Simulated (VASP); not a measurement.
# AlCo in VASP: single point with PBEsol

Aim: the single point of AlCo with PBEsol.

Everything below comes from runs of VASP 6.6.1. Logs are shortened: lines on timing, memory, paths and dates and some standing lists are left out, and cuts for length are marked.

## Step 1: The cell of the first run

The cell holds a wire or tube with vacuum around it, 28 atoms: a = 15.900 Å, b = 17.300 Å, c = 4.758 Å, α = 90.00°, β = 90.00°, γ = 90.00°.

## Step 2: Single point, PBEsol

File INCAR:

```
SYSTEM = AlCo
PREC     = Accurate       ! precision mode
ENCUT    = 520            ! plane-wave cutoff, eV
EDIFF    = 1E-6           ! SCF threshold, eV
ISMEAR   = 0              ! smearing method
SIGMA    = 0.05           ! smearing width, eV
LREAL    = Auto         
LASPH    = .TRUE.         ! aspherical terms in the spheres
NELM     = 80             ! most SCF steps
ALGO     = Normal         ! electronic algorithm
ISIF     = 2              ! what is computed and relaxed
LWAVE    = .FALSE.        ! write WAVECAR
LCHARG   = .FALSE.        ! write CHGCAR
GGA      = PS             ! functional
NBANDS   = 104            ! bands
```

File KPOINTS:

```
Automatic mesh
0
G
  1 1 11
  0 0 0
```

File POSCAR:

```
AlCo
1.0
   15.9000000000      0.0000000000      0.0000000000
    0.0000000000     17.3000000000      0.0000000000
    0.0000000000      0.0000000000      4.7583534589
Al Co
14 14
Direct
    0.3468259154      0.3813595782     -0.0157672496
    0.3468259154      0.6186404218     -0.0157672496
    0.2792727740      0.5000000000      0.3132522836
    0.5766928722      0.2720618258      0.0020830285
    0.5711794014      0.5000000000      0.0084960573
    0.5000000000      0.3903462976      0.3333333333
    0.4233071278      0.2720618258      0.6645836382
    0.5766928722      0.7279381742      0.0020830285
    0.5000000000      0.6096537024      0.3333333333
    0.4288205986      0.5000000000      0.6581706093
    0.4233071278      0.7279381742      0.6645836382
    0.7207272260      0.5000000000      0.3534143830
    0.6531740846      0.3813595782      0.6824339163
    0.6531740846      0.6186404218      0.6824339163
    0.4342699167      0.2804903392      0.1646376985
    0.4258513526      0.5000000000      0.1552774262
    0.3563695299      0.3875413981      0.4823354595
    0.4342699167      0.7195096608      0.1646376985
    0.3563695299      0.6124586019      0.4823354595
    0.2916729733      0.5000000000      0.8091684520
    0.6436304701      0.3875413981      0.1843312072
    0.5657300833      0.2804903392      0.5020289682
    0.6436304701      0.6124586019      0.1843312072
    0.5741486474      0.5000000000      0.5113892405
    0.5000000000      0.3880387691      0.8333333333
    0.5657300833      0.7195096608      0.5020289682
    0.5000000000      0.6119612309      0.8333333333
    0.7083270267      0.5000000000      0.8574982147
```

Potentials or basis: VASP PAW PBE potentials, release 64 (Al, Co).

On the command line:

```sh
$ cat potpaw_PBE.64/Al/POTCAR potpaw_PBE.64/Co/POTCAR > POTCAR
$ mpirun -np 1 vasp_std > vasp.out
```

OUTCAR:

```text
SYSTEM = AlCo
   PREC = Accurate
   ENCUT = 520
   EDIFF = 1E-6
   ISMEAR = 0
   LREAL = Auto
   LASPH = .TRUE.
   NELM = 80
   ISIF = 2
   GGA = PS

 ion  position               nearest neighbor table
   1  0.347  0.381  0.984-  17 2.38  20 2.38  15 2.39  17 2.40  16 2.54  25 2.54   7 2.71   3 2.80
                            10 2.88   6 2.95
   2  0.347  0.619  0.984-  19 2.38  20 2.38  18 2.39  19 2.40  16 2.54  27 2.54  11 2.71   3 2.80
                            10 2.88   9 2.95
   3  0.279  0.500  0.313-  20 2.37  20 2.41  17 2.44  19 2.44  16 2.45   2 2.80   1 2.80  10 2.89

   4  0.577  0.272  0.002-  22 2.39  22 2.39  15 2.40  21 2.42  25 2.48  13 2.71   6 2.86   7 2.92

   5  0.571  0.500  0.008-  28 2.30  24 2.37  27 2.39  25 2.39  24 2.39  21 2.41  23 2.41  16 2.41
                             9 2.70   6 2.70  10 2.81  14 2.88  13 2.88  12 2.89
   6  0.500  0.390  0.333-  15 2.31  22 2.31  25 2.38  25 2.38  16 2.39  24 2.39  21 2.39  17 2.39
                             5 2.70  10 2.70   4 2.86   7 2.86   1 2.95  13 2.95
   7  0.423  0.272  0.665-  15 2.39  15 2.39  22 2.40  17 2.42  25 2.48   1 2.71   6 2.86   4 2.92

   8  0.577  0.728  0.002-  26 2.39  26 2.39  18 2.40  23 2.42  27 2.48  14 2.71   9 2.86  11 2.92

   9  0.500  0.610  0.333-  18 2.31  26 2.31  27 2.38  27 2.38  16 2.39  24 2.39  23 2.39  19 2.39
                             5 2.70  10 2.70   8 2.86  11 2.86   2 2.95  14 2.95
  10  0.429  0.500  0.658-  20 2.30  16 2.37  25 2.39  27 2.39  16 2.39  17 2.41  19 2.41  24 2.41
                             6 2.70   9 2.70   5 2.81   2 2.88   1 2.88   3 2.89
  11  0.423  0.728  0.665-  18 2.39  18 2.39  26 2.40  19 2.42  27 2.48   2 2.71   9 2.86   8 2.92
[... 23 lines left out ...]
  23  0.644  0.612  0.184-  14 2.38   9 2.39  14 2.40   5 2.41   8 2.42  12 2.44  26 2.69  28 2.69
                            24 2.73  27 2.83
  24  0.574  0.500  0.511-   5 2.37   6 2.39   9 2.39   5 2.39  10 2.41  12 2.45  14 2.54  13 2.54
                            28 2.70  21 2.73  23 2.73  25 2.74  27 2.74  16 2.90
  25  0.500  0.388  0.833-   6 2.38   6 2.38  10 2.39   5 2.39   7 2.48   4 2.48  13 2.54   1 2.54
                            22 2.65  15 2.65  24 2.74  16 2.74  17 2.83  21 2.83
  26  0.566  0.720  0.502-   9 2.31   8 2.39   8 2.39  14 2.39  11 2.40  18 2.64  27 2.65  23 2.69

  27  0.500  0.612  0.833-   9 2.38   9 2.38  10 2.39   5 2.39  11 2.48   8 2.48  14 2.54   2 2.54
                            26 2.65  18 2.65  24 2.74  16 2.74  19 2.83  23 2.83
  28  0.708  0.500  0.857-   5 2.30  12 2.37  13 2.38  14 2.38  12 2.41  23 2.69  21 2.69  24 2.70

  LATTYP: Found a simple orthorhombic cell.
 ALAT       =     4.7583534589
 B/A-ratio  =     3.3414919966
 C/A-ratio  =     3.6357114177

  Lattice vectors:

 A1 = (   0.0000000000,   0.0000000000,   4.7583534589)
 A2 = (  15.9000000000,   0.0000000000,   0.0000000000)
 A3 = (   0.0000000000,  17.3000000000,   0.0000000000)

Analysis of symmetry for initial positions (statically):
=====================================================================
 Subroutine PRICEL returns:
 Original cell was already a primitive cell.

 Routine SETGRP: Setting up the symmetry group for a
 simple orthorhombic supercell.

 Subroutine GETGRP returns: Found  4 space group operations
 (whereof  2 operations were pure point group operations)
 out of a pool of  8 trial point group operations.

The static configuration has the point symmetry C_1h.
 The point group associated with its full space group is C_2h.

Analysis of symmetry for dynamics (positions and initial velocities):
=====================================================================
 Subroutine PRICEL returns:
 Original cell was already a primitive cell.

 Routine SETGRP: Setting up the symmetry group for a
 simple orthorhombic supercell.

 Subroutine GETGRP returns: Found  4 space group operations
 (whereof  2 operations were pure point group operations)
 out of a pool of  8 trial point group operations.

The dynamic configuration has the point symmetry C_1h.
 The point group associated with its full space group is C_2h.

 Subroutine INISYM returns: Found  4 space group operations
 (whereof  2 operations are pure point group operations),
 and found     1 'primitive' translations

----------------------------------------------------------------------------------------

                                     Primitive cell

  volume of cell :    1308.8803

  direct lattice vectors                    reciprocal lattice vectors
    15.900000000  0.000000000  0.000000000     0.062893082  0.000000000  0.000000000
     0.000000000 17.300000000  0.000000000     0.000000000  0.057803468  0.000000000
     0.000000000  0.000000000  4.758353459     0.000000000  0.000000000  0.210156729

  length of vectors
    15.900000000 17.300000000  4.758353459     0.062893082  0.057803468  0.210156729

  position of ions in fractional coordinates (direct lattice)
     0.346825915  0.381359578  0.984232750
     0.346825915  0.618640422  0.984232750
     0.279272774  0.500000000  0.313252284
     0.576692872  0.272061826  0.002083029
     0.571179401  0.500000000  0.008496057
     0.500000000  0.390346298  0.333333333
[... 20 lines left out ...]
     0.500000000  0.611961231  0.833333333
     0.708327027  0.500000000  0.857498215

  ion indices of the primitive-cell ions
   primitive index   ion index
                 1           1
                 2           2
                 3           3
                 4           4
                 5           5
                 6           6
[... 20 lines left out ...]
                27          27
                28          28

----------------------------------------------------------------------------------------

 KPOINTS: Automatic mesh

Automatic generation of k-mesh.
 Grid dimensions read from file:
 generate k-points for:    1    1   11

 Generating k-lattice:

  Cartesian coordinates                     Fractional coordinates (reciprocal lattice)
     0.062893082  0.000000000  0.000000000     1.000000000  0.000000000  0.000000000
     0.000000000  0.057803468  0.000000000     0.000000000  1.000000000  0.000000000
     0.000000000  0.000000000  0.019105157     0.000000000  0.000000000  0.090909091

  Length of vectors
     0.062893082  0.057803468  0.019105157

  Shift w.r.t. Gamma in fractional coordinates (k-lattice)
     0.000000000  0.000000000  0.000000000

 Subroutine IBZKPT returns following result:
 ===========================================

 Found      6 irreducible k-points:

 Following reciprocal coordinates:
            Coordinates               Weight
  0.000000  0.000000  0.000000      1.000000
  0.000000  0.000000  0.090909      2.000000
  0.000000  0.000000  0.181818      2.000000
  0.000000  0.000000  0.272727      2.000000
  0.000000  0.000000  0.363636      2.000000
  0.000000  0.000000  0.454545      2.000000
   k-points           NKPTS =      6   k-points in BZ     NKDIM =      6   number of bands    NBANDS=    104
   number of dos      NEDOS =    301   number of ions     NIONS =     28
   total plane-waves  NPLWV = 604800
   dimension x,y,z NGX =   120 NGY =  140 NGZ =   36
   dimension x,y,z NGXF=   240 NGYF=  280 NGZF=   72
   ions per type =              14  14
   NGX,Y,Z   is equivalent  to a cutoff of  12.55, 13.45, 12.58 a.u.
   NGXF,Y,Z  is equivalent  to a cutoff of  25.09, 26.91, 25.16 a.u.
 SYSTEM =  AlCo
   PREC   = accura    normal or accurate (medium, high low for compatibility)
   ISTART =      0    job   : 0-new  1-cont  2-samecut
   ICHARG =      2    charge: 1-file 2-atom 10-const
   ISPIN  =      1    spin polarized calculation?
   LNONCOLLINEAR =      F non collinear calculations
   LSORBIT =      F    spin-orbit coupling
   LASPH  =      T    aspherical Exc in radial PAW
   ENCUT  =  520.0 eV  38.22 Ry    6.18 a.u.  29.56 32.17  8.85*2*pi/ulx,y,z
   NELM   =     80;   NELMIN=  2; NELMDL= -5     # of ELM steps
   EDIFF  = 0.1E-05   stopping-criterion for ELM
   LREAL  =      T    real-space projection
   EDIFFG = 0.1E-04   stopping-criterion for IOM
   NSW    =      0    number of steps for IOM
   IBRION =     -1    ionic relax: 0-MD 1-quasi-New 2-CG
   NFREE  =      0    steps in history (QN), initial steepest desc. (CG)
   ISIF   =      2    stress and relaxation
   ISYM   =      2    0-nonsym 1-usesym 2-fastsym
   POTIM  = 0.5000    time-step for ionic-motion
   TEBEG  =    0.0;   TEEND  =   0.0 temperature during run
   PSTRESS=    0.0 pullay stress
   NELECT =     168.0000    total number of electrons
   NUPDOWN=      -1.0000    fix difference up-down
   EMIN   =  10.00;   EMAX   =-10.00  energy-range for DOS
   EFERMI =   0.00;   METHOD = LEGACY
   ISMEAR =     0;   SIGMA  =   0.05  broadening in eV -4-tet -1-fermi 0-gaus
   EFERMI_NEDOS =   21; number of points for ismear=-14 and -15
   IALGO  =     38    algorithm
   IMIX   =      4    mixing-type and parameters
     AMIX     =   0.40;   BMIX     =  1.00
     AMIX_MAG =   1.60;   BMIX_MAG =  1.00
  volume/ion in A,a.u.               =      46.75       315.46
  Fermi-wavevector in a.u.,A,eV,Ry     =   0.825806  1.560547  9.278565  0.681955
  Thomas-Fermi vector in A             =   1.937728
   LORBIT       =      0    0 simple, 1 ext, 2 COOP (PROOUT), +10 PAW based schemes
   GGA     = PS    functional components
   LHFCALC =     F    Hartree Fock is set to
   AEXX    =    0.0000 exact exchange contribution
   IVDW    =     0    specifies the selected vdW correction
   LEPSILON=     F    determine dielectric tensor
   LRPA    =     F    only Hartree local field effects (RPA)
 non-spin polarized calculation
 Gauss-broadening in eV      SIGMA  =   0.05
  energy-cutoff  :      520.00
  volume of cell :     1308.88
 maximum number of plane-waves:     35292
 NGX is ok and might be reduce to   120
   NGX = 59   NGY = 65   NGZ = 17

 number of electron     167.9999990 magnetization

 Free energy of the ion-electron system (eV)
  ---------------------------------------------------
  ext. energy  EPLUGINS =         0.00000000
  ---------------------------------------------------
  free energy    TOTEN  =      -158.71609422 eV

  energy without entropy =     -158.65193226  energy(sigma->0) =     -158.68401324

 E-fermi :  -0.9758     XC(G=0):  -4.2520

 val. band max:       -0.9774482545   @ k =   0.0000   0.0000   0.1818
 cond. band min:      -0.9740561354   @ k =   0.0000   0.0000   0.4545
 fundamental gap:      0.0033921191
 Fermi energy:        -0.9758009786

 k-point     1 :       0.0000    0.0000    0.0000
  band No.  band energies     occupation
      1     -11.0603      2.00000
      2      -9.8255      2.00000
      3      -9.4426      2.00000
      4      -8.4025      2.00000
      5      -7.9065      2.00000
      6      -7.5575      2.00000
[... 583 lines left out ...]
     95       0.6373      0.00000
     96       0.6973      0.00000
 [bands above 96 left out]

------------------------ aborting loop because EDIFF is reached ----------------------------------------

  FORCE on cell =-STRESS in cart. coord.  units (eV):
  Direction    XX          YY          ZZ          XY          YZ          ZX
  --------------------------------------------------------------------------------------
  -------------------------------------------------------------------------------------
  Total        0.2585277      0.3456839      0.2176082      0.0000000      0.0000000     -0.1005184
  in kB        0.3164592      0.4231456      0.2663704      0.0000000      0.0000000     -0.1230428
  external PRESSURE =       0.3353251 kB  Pullay stress =       0.0000000 kB

 VOLUME and BASIS-vectors are now :
 -----------------------------------------------------------------------------
  energy-cutoff  :      520.00
  volume of cell :     1308.88
      direct lattice vectors                 reciprocal lattice vectors
    15.900000000  0.000000000  0.000000000     0.062893082  0.000000000  0.000000000
     0.000000000 17.300000000  0.000000000     0.000000000  0.057803468  0.000000000
     0.000000000  0.000000000  4.758353459     0.000000000  0.000000000  0.210156729

 POSITION                                       TOTAL-FORCE (eV/Angst)
 -----------------------------------------------------------------------------------
      5.51453      6.59752      4.68333         0.005050      0.008031      0.002164
      5.51453     10.70248      4.68333         0.005050     -0.008031      0.002164
      4.44044      8.65000      1.49057         0.009736      0.000000      0.007074
      9.16942      4.70667      0.00991        -0.013737     -0.001868      0.008359
      9.08175      8.65000      0.04043        -0.003793      0.000000     -0.007332
      7.95000      6.75299      1.58612         0.000000     -0.002611      0.000000
[... 20 lines left out ...]
      7.95000     10.58693      3.96529         0.000000      0.018351      0.000000
     11.26240      8.65000      4.08028         0.034990      0.000000     -0.005388
 -----------------------------------------------------------------------------------
    total drift:                               -0.000000      0.000000     -0.000000

  FREE ENERGIE OF THE ION-ELECTRON SYSTEM (eV)
  ---------------------------------------------------
  free  energy   TOTEN  =      -158.7160942185 eV

  energy  without entropy=     -158.6519322620  energy(sigma->0) =     -158.68401324
```

Run time: 43 min. Hardware: 1 thread of Intel Xeon Platinum 8488C (Sapphire Rapids), shared host; peak memory 1.4 GiB.

What came out:

```yaml
Free_energy: -158.7161 eV
Largest_force: 0.035 eV/Å
Band_gap_on_the_k_mesh: zero (bands 84 and 85 overlap by 0.10 eV)
```

Forces in eV/Å, atoms in the order of the input:
```
Al   0.005  0.008  0.002
Al   0.005 -0.008  0.002
Al   0.010  0.000  0.007
Al  -0.014 -0.002  0.008
Al  -0.004  0.000 -0.007
Al   0.000 -0.003  0.000
Al   0.014 -0.002 -0.008
Al  -0.014  0.002  0.008
Al   0.000  0.003  0.000
Al   0.004  0.000  0.007
Al   0.014  0.002 -0.008
Al  -0.010  0.000 -0.007
Al  -0.005  0.008 -0.002
Al  -0.005 -0.008 -0.002
Co  -0.017 -0.025 -0.019
Co  -0.001  0.000  0.005
Co  -0.015 -0.001  0.007
Co  -0.017  0.025 -0.019
Co  -0.015  0.001  0.007
Co  -0.035  0.000  0.005
Co   0.015 -0.001 -0.007
Co   0.017 -0.025  0.019
Co   0.015  0.001 -0.007
Co   0.001  0.000 -0.005
Co   0.000 -0.018  0.000
Co   0.017  0.025  0.019
Co   0.000  0.018  0.000
Co   0.035  0.000 -0.005
```

Caveat: the PAW data sets were made with another functional, which shifts forces and pressure a little; the run has no spin polarisation. Spin polarisation is off, so any magnetic state and its effect on volume and gap are missing.
